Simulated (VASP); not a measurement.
Input of a VASP 6.6.1 run:

Contents of INCAR:

```
SYSTEM = BaZrO3
PREC     = Accurate       ! precision mode
ENCUT    = 600            ! plane-wave cutoff, eV
EDIFF    = 1E-6           ! SCF threshold, eV
ISMEAR   = 0              ! smearing method
SIGMA    = 0.02           ! smearing width, eV
LREAL    = .FALSE.        ! projectors in reciprocal space
LASPH    = .TRUE.         ! aspherical terms in the spheres
NELM     = 120            ! most SCF steps
ALGO     = Normal         ! electronic algorithm
ISIF     = 2              ! what is computed and relaxed
LWAVE    = .FALSE.        ! write WAVECAR
LCHARG   = .FALSE.        ! write CHGCAR
GGA      = PE             ! functional
NBANDS   = 28             ! bands
GGA_COMPAT= .FALSE.
```

The input KPOINTS:

```
regular mesh
0
G
  6 6 6
  0 0 0
```

Contents of POSCAR:

```
BaZrO3
1.0
    4.2066186427      0.0000000000      0.0000000000
    0.0000000000      4.2066186427      0.0000000000
    0.0000000000      0.0000000000      4.2437601570
Ba O Zr
1 3 1
Direct
    0.0000000000      0.0000000000      0.0000000000
    0.5000000000      0.5000000000      0.0000000000
    0.0000000000      0.5000000000      0.5000000000
    0.5000000000      0.0000000000      0.5000000000
    0.5000000000      0.5000000000      0.5000000000
```

Potentials or basis: VASP PAW PBE potentials, release 64 (Ba_sv, O, Zr_sv).

Launch:

```bash
$ cat potpaw_PBE.64/Ba_sv/POTCAR potpaw_PBE.64/O/POTCAR potpaw_PBE.64/Zr_sv/POTCAR > POTCAR
$ mpirun -np 1 vasp_std > vasp.out
```

What does it give for the band gap on the k mesh?

3.13 eV (least direct gap 3.37 eV).

What does it give for the pressure?

1.7 GPa.

Stress tensor (GPa, compression positive):
```
2.36 0.00 0.00
0.00 2.36 0.00
0.00 0.00 0.43
```

Caveat: spin-orbit coupling is left out, which moves the levels of the heavy elements. A k mesh can miss the band edges.

The PBE single point behind this (5 atoms in its input) took 2.8 min of wall time on one MPI rank of Intel Xeon 8481C. The host was shared, so the time is rough.
